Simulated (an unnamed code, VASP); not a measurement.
**Re: VASP beside the unnamed code**

The input INCAR:

```
SYSTEM = Re
  PREC = Accurate
  ENCUT = 520
  EDIFF = 1E-6
  ISMEAR = -1
  SIGMA = 0.08
  LREAL = .FALSE.
  LASPH = .TRUE.
  NELM = 100
  ALGO = Normal
  ISIF = 2
  LWAVE = .FALSE.
  LCHARG = .TRUE.
  GGA = PE
  LELF = .TRUE.
  LVHAR = .TRUE.
  NBANDS = 14
```

The input KPOINTS:

```
regular mesh
0
G
  14 14 8
  0 0 0
```

The input POSCAR:

```
Re
1.0
    2.8202692608      0.0000000000      0.0000000000
   -1.4101346304      2.4424248254      0.0000000000
    0.0000000000      0.0000000000      4.5594315230
Re
2
Direct
    0.3333333333      0.6666666667      0.2500000000
    0.6666666667      0.3333333333      0.7500000000
```

Input for the unnamed code:

```yaml
crystal:
  lattice:
    - [2.8202692608, 0.0, 0.0]
    - [-1.4101346304, 2.4424248254, 0.0]
    - [0.0, 0.0, 4.559431523]
  atoms:
    - { symbol: Re, position: [0.3333333333, 0.6666666667, 0.25] }
    - { symbol: Re, position: [0.6666666667, 0.3333333333, 0.75] }
kpoints:
  mp_grid: { grid: [14, 14, 8] }
scf:
  occupations: { method: fermi_dirac, width: 0.08 }
hamiltonian:
  xc: pbe
  pseudopotentials: { kind: all_electron, lapw: { basis_error: 0.001 } }
output:
  forces: true
  stress: true
  eigenvalues: true
```

Change from the starting cell: volume scaled by 1.05.

Alike in both runs: task single point; functional PBE; k mesh 14 × 14 × 8; occupations fermi-dirac, width 0.08 eV; no spin polarisation.

```csv
,VASP,unnamed code
version,VASP 6.6.1,unnamed code
potentials or method,"VASP PAW PBE potentials, release 64 (Re), cutoff 520 eV","all-electron LAPW, scalar-relativistic"
```

The unnamed code gave:

- pressure (GPa): -15.8
- traceless stress, the component that is largest in VASP (GPa): -0.10

Question: Estimate VASP's values.

Answer: Pressure (GPa): -16.7; traceless stress, the component that is largest in VASP (GPa): -0.24.

The unnamed code ran all-electron here, and VASP with PAW potentials.

Spin-orbit coupling is off throughout.

How long it took:

|  | VASP | unnamed code |
| --- | --- | --- |
| wall time | not given | 53 s |
| run on | 1 core | 1 thread |
| processor | Intel Xeon 6975P-C (Granite Rapids) | Arm Neoverse V1 |
| launch command | `mpirun -np 1 vasp_std > vasp.out` | `dft run input.yaml --threads 1 --pin off --max-ram 2048MiB --backend cpu --events-out ev --progress --plain --runs-dir out` |

Each time is that of a single run on a host shared with other jobs, which can slow it. A time includes anything else that the run computed. The unnamed code was a development build.
